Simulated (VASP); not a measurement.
# Al36C (a cell with a defect) in VASP: single point with PBE

Aim: the single point of Al36C (a cell with a defect) with PBE.

Everything below comes from runs of VASP 6.6.1. Logs are shortened: lines on timing, memory, paths and dates and some standing lists are left out, and cuts for length are marked.

**1. The cell of the first run**

The cell holds a defect, 37 atoms: a = 8.568 Å, b = 8.568 Å, c = 11.424 Å, α = 60.00°, β = 60.00°, γ = 60.00°.

**2. Single point, PBE**

INCAR reads:

```
SYSTEM = Al36C
ALGO = Normal ; EDIFF = 1E-7
ENCUT = 520 ; GGA = PE
ISIF = 2 ; ISMEAR = 1
LASPH = .True. ; LCHARG = .False.
LREAL = Auto ; LWAVE = .False.
NBANDS = 80 ; NELM = 100
PREC = Accurate ; SIGMA = 0.1
```

KPOINTS reads:

```
k-points
0
Gamma
  2 2 2
  0 0 0
```

POSCAR reads:

```
Al36C
1.0
    0.0000000000      6.0583944000      6.0583944000
    6.0583944000      0.0000000000      6.0583944000
    8.0778592000      8.0778592000      0.0000000000
Al C
36 1
Direct
   -0.0021794553     -0.0002287735     -0.0002784154
   -0.0074562660      0.0028941662      0.2482756818
   -0.0060599389      0.0008981753      0.5055078826
   -0.0031942457     -0.0021751638      0.7540905145
   -0.0009138560      0.3321725802     -0.0004121760
   -0.0032194999      0.3300952147      0.2536342797
   -0.0037128649      0.3291647701      0.5046137719
   -0.0029562288      0.3298842677      0.7526976950
    0.0001720753      0.6645311008     -0.0008819787
   -0.0037521492      0.6643529183      0.2535103608
   -0.0049215185      0.6604909215      0.5040610884
   -0.0052464396      0.6642208701      0.7534538359
    0.3286331111     -0.0005389217     -0.0006722078
    0.3258445010      0.0216442660      0.2435121053
    0.3282572690      0.0007120699      0.5042709831
    0.3299545008     -0.0027022836      0.7519973237
    0.3310637881      0.3341761639     -0.0014216638
    0.3311532508      0.3297482581      0.2534748315
    0.3274139762      0.3266807787      0.5046164954
    0.3312331399      0.3271716678      0.7538481235
    0.3313141020      0.6645525587     -0.0007720486
    0.3238069149      0.6564869729      0.2464358379
    0.3225817553      0.6546926856      0.5213038994
    0.3329840989      0.6662517713      0.7511751381
    0.6681941176      0.0015962150     -0.0023553889
    0.6691290187      0.0021141740      0.2465604377
    0.6650465014     -0.0023737312      0.5020392037
    0.6648243304     -0.0025546372      0.7525238865
    0.6664538050      0.3310590014     -0.0003752232
    0.6702274121      0.3247672354      0.2483421598
    0.6681872676      0.3260449666      0.5058762351
    0.6648665032      0.3298351623      0.7540628463
    0.6665336941      0.6616668931     -0.0008351223
    0.6860906910      0.6588666463      0.2446020599
    0.6680978049      0.6612395522      0.5042616984
    0.6647669719      0.6628238828      0.7517612463
    0.4122725156      0.7483467072      0.3162331054
```

Potentials or basis: VASP PAW PBE potentials, release 64 (Al, C).

Started as:

```bash
$ cat potpaw_PBE.64/Al/POTCAR potpaw_PBE.64/C/POTCAR > POTCAR
$ mpirun -np 1 vasp_std > vasp.out
```

OUTCAR:

```text
SYSTEM = Al36C
   EDIFF = 1E-7
   ENCUT = 520
   GGA = PE
   ISIF = 2
   ISMEAR = 1
   LASPH = .True.
   LREAL = Auto
   NELM = 100
   PREC = Accurate

 ion  position               nearest neighbor table
   1  0.998  1.000  1.000-  26 2.82   4 2.82   8 2.83  25 2.83   2 2.83  13 2.83  16 2.84  29 2.84
                             5 2.85  21 2.86   9 2.87  10 2.89
   2  0.993  0.003  0.248-  30 2.76  26 2.78   1 2.83   5 2.83   6 2.85  27 2.85  10 2.86  13 2.86
                            22 2.91  14 2.91  11 2.93   3 2.94
   3  0.994  0.001  0.506-  31 2.79   7 2.82  28 2.82   4 2.84   6 2.85  27 2.85  15 2.86  12 2.86
                            23 2.89  11 2.92  14 2.92   2 2.94
   4  0.997  0.998  0.754-  25 2.80   1 2.82   9 2.83   8 2.84   3 2.84  16 2.84  32 2.84   7 2.84
                            15 2.85  28 2.85  24 2.86  12 2.87
   5  0.999  0.332  1.000-  20 2.83  12 2.83  30 2.83   2 2.83  33 2.84  13 2.84   8 2.84  17 2.85
                             9 2.85   1 2.85  29 2.85   6 2.88
   6  0.997  0.330  0.254-  14 2.73  34 2.74  31 2.85   3 2.85  30 2.85   2 2.85  10 2.86   7 2.86
                            18 2.86   5 2.88   9 2.89  17 2.89
   7  0.996  0.329  0.505-  31 2.82   3 2.82  19 2.83  35 2.83  15 2.83  11 2.83   8 2.84   4 2.84
                            32 2.84   6 2.86  18 2.87  10 2.87
   8  0.997  0.330  0.753-   1 2.83  29 2.83  19 2.83  11 2.84   4 2.84  32 2.84   5 2.84   7 2.84
                            36 2.85  16 2.85  20 2.86  12 2.86
   9  0.000  0.665  0.999-  34 2.75   4 2.83  12 2.83  17 2.83  21 2.84  24 2.84   5 2.85   1 2.87
[... 40 lines left out ...]
                             5 2.85  21 2.86  17 2.87  18 2.89
  30  0.670  0.325  0.248-   2 2.76  26 2.78   5 2.83  29 2.83  27 2.85   6 2.85  18 2.86  33 2.87
                            22 2.91  34 2.91  19 2.93  31 2.94
  31  0.668  0.326  0.506-   3 2.79  28 2.82   7 2.82  32 2.84   6 2.85  27 2.85  20 2.86  35 2.86
                            23 2.89  34 2.92  19 2.92  30 2.94
  32  0.665  0.330  0.754-  25 2.80  29 2.82  17 2.83  31 2.84   8 2.84  36 2.84   4 2.84   7 2.84
                            35 2.85  28 2.86  24 2.86  20 2.87
  33  0.667  0.662  0.999-  12 2.81  36 2.83  29 2.83   5 2.84  28 2.85  21 2.86  30 2.87   9 2.87
                            34 2.88  22 2.88  13 2.89  25 2.91
  34  0.686  0.659  0.245-  37 1.92  10 2.73   6 2.74   9 2.75  33 2.88  25 2.88  26 2.88  35 2.90
                            30 2.91  31 2.92  14 3.10  22 3.10  23 3.14
  35  0.668  0.661  0.504-  11 2.80  36 2.82   7 2.83  10 2.84  24 2.85  32 2.85  27 2.86  31 2.86
                            23 2.90  34 2.90  15 2.91  26 2.93
  36  0.665  0.663  0.752-  35 2.82  33 2.83  11 2.83  24 2.83  29 2.84  32 2.84  21 2.84  12 2.84
                             8 2.85  27 2.86  16 2.87  28 2.87
  37  0.412  0.748  0.316-  14 1.91  22 1.91  23 1.91  34 1.92

  LATTYP: Found a base centered monoclinic cell.
 ALAT       =    14.8399749405
 B/A-ratio  =     0.5773502692
 C/A-ratio  =     0.7698003589
 COS(beta)  =    -0.5773502692

  Lattice vectors:

 A1 = (   0.0000000000,  -6.0583944000,  -6.0583944000)
 A2 = (  -6.0583944000,   0.0000000000,  -6.0583944000)
 A3 = (   8.0778592000,   8.0778592000,   0.0000000000)

Analysis of symmetry for initial positions (statically):
=====================================================================
 Subroutine PRICEL returns:
 Original cell was already a primitive cell.

 Routine SETGRP: Setting up the symmetry group for a
 base centered monoclinic supercell.

 Subroutine GETGRP returns: Found  1 space group operations
 (whereof  1 operations were pure point group operations)
 out of a pool of  4 trial point group operations.

The static configuration has the point symmetry C_1 .

Analysis of symmetry for dynamics (positions and initial velocities):
=====================================================================
 Subroutine PRICEL returns:
 Original cell was already a primitive cell.

 Routine SETGRP: Setting up the symmetry group for a
 base centered monoclinic supercell.

 Subroutine GETGRP returns: Found  1 space group operations
 (whereof  1 operations were pure point group operations)
 out of a pool of  4 trial point group operations.

The dynamic configuration has the point symmetry C_1 .

 Subroutine INISYM returns: Found  1 space group operations
 (whereof  1 operations are pure point group operations),
 and found     1 'primitive' translations

----------------------------------------------------------------------------------------

                                     Primitive cell

[... 96 lines left out ...]

 Generating k-lattice:

  Cartesian coordinates                     Fractional coordinates (reciprocal lattice)
    -0.041265059  0.041265059  0.041265059     0.500000000  0.000000000  0.000000000
     0.041265059 -0.041265059  0.041265059     0.000000000  0.500000000  0.000000000
     0.030948794  0.030948794 -0.030948794     0.000000000  0.000000000  0.500000000

  Length of vectors
     0.071473178  0.071473178  0.053604884

  Shift w.r.t. Gamma in fractional coordinates (k-lattice)
     0.000000000  0.000000000  0.000000000

 Subroutine IBZKPT returns following result:
 ===========================================

 Found      8 irreducible k-points:

 Following reciprocal coordinates:
            Coordinates               Weight
  0.000000  0.000000  0.000000      1.000000
  0.500000  0.000000  0.000000      1.000000
  0.000000  0.500000  0.000000      1.000000
  0.500000  0.500000  0.000000      1.000000
  0.000000  0.000000  0.500000      1.000000
  0.500000  0.000000  0.500000      1.000000
  0.000000  0.500000  0.500000      1.000000
  0.500000  0.500000  0.500000      1.000000
   k-points           NKPTS =      8   k-points in BZ     NKDIM =      8   number of bands    NBANDS=     80
   number of dos      NEDOS =    301   number of ions     NIONS =     37
   total plane-waves  NPLWV = 368640
   dimension x,y,z NGX =    64 NGY =   64 NGZ =   90
   dimension x,y,z NGXF=   128 NGYF=  128 NGZF=  180
   ions per type =              36   1
   NGX,Y,Z   is equivalent  to a cutoff of  12.42, 12.42, 13.10 a.u.
   NGXF,Y,Z  is equivalent  to a cutoff of  24.84, 24.84, 26.19 a.u.
 SYSTEM =  Al36C
   PREC   = accura    normal or accurate (medium, high low for compatibility)
   ISTART =      0    job   : 0-new  1-cont  2-samecut
   ICHARG =      2    charge: 1-file 2-atom 10-const
   ISPIN  =      1    spin polarized calculation?
   LNONCOLLINEAR =      F non collinear calculations
   LSORBIT =      F    spin-orbit coupling
   LASPH  =      T    aspherical Exc in radial PAW
   ENCUT  =  520.0 eV  38.22 Ry    6.18 a.u.  15.93 15.93 21.24*2*pi/ulx,y,z
   NELM   =    100;   NELMIN=  2; NELMDL= -5     # of ELM steps
   EDIFF  = 0.1E-06   stopping-criterion for ELM
   LREAL  =      T    real-space projection
   EDIFFG = 0.1E-05   stopping-criterion for IOM
   NSW    =      0    number of steps for IOM
   IBRION =     -1    ionic relax: 0-MD 1-quasi-New 2-CG
   NFREE  =      0    steps in history (QN), initial steepest desc. (CG)
   ISIF   =      2    stress and relaxation
   ISYM   =      2    0-nonsym 1-usesym 2-fastsym
   POTIM  = 0.5000    time-step for ionic-motion
   TEBEG  =    0.0;   TEEND  =   0.0 temperature during run
   PSTRESS=    0.0 pullay stress
   NELECT =     112.0000    total number of electrons
   NUPDOWN=      -1.0000    fix difference up-down
   EMIN   =  10.00;   EMAX   =-10.00  energy-range for DOS
   EFERMI =   0.00;   METHOD = LEGACY
   ISMEAR =     1;   SIGMA  =   0.10  broadening in eV -4-tet -1-fermi 0-gaus
   EFERMI_NEDOS =   21; number of points for ismear=-14 and -15
   IALGO  =     38    algorithm
   IMIX   =      4    mixing-type and parameters
     AMIX     =   0.40;   BMIX     =  1.00
     AMIX_MAG =   1.60;   BMIX_MAG =  1.00
  volume/ion in A,a.u.               =      16.03       108.15
  Fermi-wavevector in a.u.,A,eV,Ry     =   0.939291  1.775004 12.003992  0.882268
  Thomas-Fermi vector in A             =   2.066589
   LORBIT       =      0    0 simple, 1 ext, 2 COOP (PROOUT), +10 PAW based schemes
   GGA     = PE    functional components
   LHFCALC =     F    Hartree Fock is set to
   AEXX    =    0.0000 exact exchange contribution
   IVDW    =     0    specifies the selected vdW correction
   LEPSILON=     F    determine dielectric tensor
   LRPA    =     F    only Hartree local field effects (RPA)
 non-spin polarized calculation
 Methfessel and Paxton  Order N= 1 SIGMA  =   0.10
  energy-cutoff  :      520.00
  volume of cell :      592.98
 maximum number of plane-waves:     15989
 NGX is ok and might be reduce to    64

 number of electron     112.0000000 magnetization

 Free energy of the ion-electron system (eV)
  ---------------------------------------------------
  ext. energy  EPLUGINS =         0.00000000
  ---------------------------------------------------
  free energy    TOTEN  =      -143.51436342 eV

  energy without entropy =     -143.50140149  energy(sigma->0) =     -143.51004278

 E-fermi :   8.3067     XC(G=0): -10.2587

 val. band max:        8.3025554024   @ k =   0.5000   0.5000   0.5000
 cond. band min:       8.3087085708   @ k =   0.0000   0.0000   0.0000
 fundamental gap:      0.0061531684
 Fermi energy:         8.3066598600

 k-point     1 :       0.0000    0.0000    0.0000
  band No.  band energies     occupation
      1      -3.9435      2.00000
      2      -2.6865      2.00000
      3      -1.4343      2.00000
      4      -1.1877      2.00000
      5      -0.4624      2.00000
      6      -0.3610      2.00000
[... 557 lines left out ...]
     67       9.7661     -0.00000
     68       9.7961     -0.00000
 [bands above 68 left out]

------------------------ aborting loop because EDIFF is reached ----------------------------------------

  FORCE on cell =-STRESS in cart. coord.  units (eV):
  Direction    XX          YY          ZZ          XY          YZ          ZX
  --------------------------------------------------------------------------------------
  -------------------------------------------------------------------------------------
  Total        9.2172930      9.1996086      4.9980487      5.9084732     -1.4840769     -1.3454761
  in kB       24.9042011     24.8564197     13.5042263     15.9641021     -4.0098270     -3.6353414
  external PRESSURE =      21.0882823 kB  Pullay stress =       0.0000000 kB

 VOLUME and BASIS-vectors are now :
 -----------------------------------------------------------------------------
  energy-cutoff  :      520.00
  volume of cell :      592.98
      direct lattice vectors                 reciprocal lattice vectors
     0.000000000  6.058394400  6.058394400    -0.082530117  0.082530117  0.082530117
     6.058394400  0.000000000  6.058394400     0.082530117 -0.082530117  0.082530117
     8.077859200  8.077859200  0.000000000     0.061897588  0.061897588 -0.061897588

 POSITION                                       TOTAL-FORCE (eV/Angst)
 -----------------------------------------------------------------------------------
     14.13262     14.12080     12.10220         0.001348     -0.001093     -0.000845
      2.02307      8.01876      6.03076         0.004394     -0.008214     -0.003983
      4.08886     10.10510      6.02712         0.006232      0.000178     -0.003847
     12.13665     12.13048     12.08426         0.000383      0.004204     -0.001532
     10.08696     14.12739      8.06529         0.002934     -0.001539      0.000406
      4.04867      8.08771      8.03874         0.008549     -0.007559     -0.002640
[... 29 lines left out ...]
     10.08827     10.10004      8.04307         0.001855      0.002695     -0.000272
      7.08827      5.05220      7.03149        -0.009392      0.034991     -0.004134
 -----------------------------------------------------------------------------------
    total drift:                               -0.032794     -0.000361      0.003608

  FREE ENERGIE OF THE ION-ELECTRON SYSTEM (eV)
  ---------------------------------------------------
  free  energy   TOTEN  =      -143.5143634232 eV

  energy  without entropy=     -143.5014014921  energy(sigma->0) =     -143.51004278
```

It took 11 min on 1 thread of Intel Xeon Platinum 8559C (Emerald Rapids), shared host; peak memory 0.82 GiB.

Results:

| Quantity | Value |
| --- | --- |
| Free energy | -143.5144 eV |
| Pressure | 2.1 GPa |
| Largest force | 0.048 eV/Å |
| Band gap on the k mesh | zero (bands 56 and 57 overlap by 0.87 eV) |

Forces on the atoms (eV/Å):
```
Al   0.001 -0.001 -0.001
Al   0.004 -0.008 -0.004
Al   0.006  0.000 -0.004
Al   0.000  0.004 -0.002
Al   0.003 -0.002  0.000
Al   0.009 -0.008 -0.003
Al   0.000 -0.004 -0.004
Al   0.003 -0.001 -0.002
Al   0.003 -0.005 -0.002
Al  -0.005 -0.003  0.000
Al   0.001  0.000 -0.012
Al  -0.003  0.003  0.003
Al  -0.003 -0.004  0.000
Al   0.019 -0.027 -0.006
Al  -0.008 -0.002 -0.001
Al   0.004  0.003  0.001
Al  -0.006  0.002  0.000
Al   0.000  0.004  0.005
Al   0.006 -0.009  0.025
Al   0.004 -0.004  0.007
Al   0.007  0.002  0.002
Al  -0.009  0.006  0.001
Al  -0.006  0.007  0.005
Al  -0.003 -0.004  0.001
Al   0.000  0.005  0.000
Al  -0.002 -0.003 -0.001
Al   0.003  0.000  0.000
Al   0.001 -0.003 -0.002
Al   0.001  0.007  0.002
Al   0.012 -0.008  0.004
Al   0.006 -0.011  0.006
Al   0.000 -0.004 -0.002
Al  -0.001  0.005 -0.004
Al  -0.038  0.029  0.000
Al  -0.002 -0.005 -0.008
Al   0.002  0.003  0.000
C   -0.009  0.035 -0.004
```

Caveat: the k points lie up to 0.45 Å⁻¹ apart, too coarse for converged energies and pressures of a metal.
